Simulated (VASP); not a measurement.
A run of VASP 6.6.1 is set up as follows.

The input INCAR:

```
ALGO = Fast ; EDIFF = 1E-6
ENCUT = 520 ; GGA = PE
ISIF = 2 ; ISMEAR = 0
LASPH = T ; LCHARG = F
LREAL = F ; LWAVE = F
NBANDS = 10 ; NELM = 80
PREC = Accurate ; SIGMA = 0.05
```

The input KPOINTS:

```
k-points
0
Gamma
  22 22 22
```

Contents of POSCAR:

```
Fe
1.0
   -1.3880890628      1.3880890628      1.3880890628
    1.3880890628     -1.3880890628      1.3880890628
    1.3880890628      1.3880890628     -1.3880890628
Fe
1
Direct
    0.0000000000      0.0000000000      0.0000000000
```

Potentials or basis: VASP PAW PBE potentials, release 64 (Fe).

Command:

```console
$ cat potpaw_PBE.64/Fe/POTCAR > POTCAR
$ mpirun -np 1 vasp_std > vasp.out
```

**Question.** What does it give for the band gap on the k mesh?

**Answer.** Zero (band 4 reaches 7.51 eV, above the bottom of band 5 at 5.47 eV).

**Question.** Estimate the pressure.

**Answer.** -5.5 GPa.

Caveat: the run has no spin polarisation. Spin polarisation is off, so any magnetic state and its effect on volume and gap are missing.

Cost: the PBE single point behind this took 26 s on one MPI rank of AMD EPYC 7R13 (Zen 3). The host was shared, so the time is rough.
